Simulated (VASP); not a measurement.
Here is a VASP 6.6.1 calculation.

The input INCAR:

```
PREC = Accurate
ENCUT = 520
EDIFF = 1E-7
ISMEAR = 0
SIGMA = 0.1
LREAL = F
LASPH = T
NELM = 100
ALGO = Normal
ISIF = 2
LWAVE = F
LCHARG = F
GGA = PS
NBANDS = 58
```

The input KPOINTS:

```
Automatic mesh
0
Gamma
  12 12 2
```

File POSCAR:

```
CoPtO2
1.0
    2.9225904477      0.0000000000      0.0000000000
   -1.4612952239      2.5310375726      0.0000000000
    0.0000000000      0.0000000000     17.2719006383
Co Pt O
3 3 6
Direct
    0.6666666667      0.3333333333      0.8333333333
    0.3333333333      0.6666666667      0.1666666667
    0.0000000000      0.0000000000      0.5000000000
    0.0000000000      0.0000000000      0.0000000000
    0.6666666667      0.3333333333      0.3333333333
    0.3333333333      0.6666666667      0.6666666667
    0.0000000000      0.0000000000      0.8868416247
    0.3333333333      0.6666666667      0.7798250420
    0.6666666667      0.3333333333      0.2201749580
    0.0000000000      0.0000000000      0.1131583753
    0.3333333333      0.6666666667      0.5535082914
    0.6666666667      0.3333333333      0.4464917086
```

Potentials or basis: VASP PAW PBE potentials, release 64 (Co, Pt, O).

Launch:

```bash
$ cat potpaw_PBE.64/Co/POTCAR potpaw_PBE.64/Pt/POTCAR potpaw_PBE.64/O/POTCAR > POTCAR
$ mpirun -np 1 vasp_std > vasp.out
```

(1) Estimate the band gap on the k mesh.

(2) What does it give for the pressure?

Results:

(1) zero (an odd number of electrons rules out a gap without spin polarisation).

(2) -8.1 GPa.

Caveat: the cell differs from its parent crystal (biaxial strain in the a-b plane: +4.0 %); the stress differs along the axes, from -15 to 6 GPa; the PAW data sets were made with another functional, which shifts forces and pressure a little; spin-orbit coupling is left out, which moves the levels of the heavy elements; an odd number of electrons without spin polarisation forces a metal; a magnetic or distorted state may lie lower; the run has no spin polarisation; semilocal functionals often make such compounds metallic where correlation or magnetic order opens a gap, which also shifts bond lengths.

The PBEsol single point behind this (12 atoms in its input) took 3.1 min (wall time) on one MPI rank of Intel Xeon 6975P-C (Granite Rapids). The host was shared with other jobs, which can slow a run.
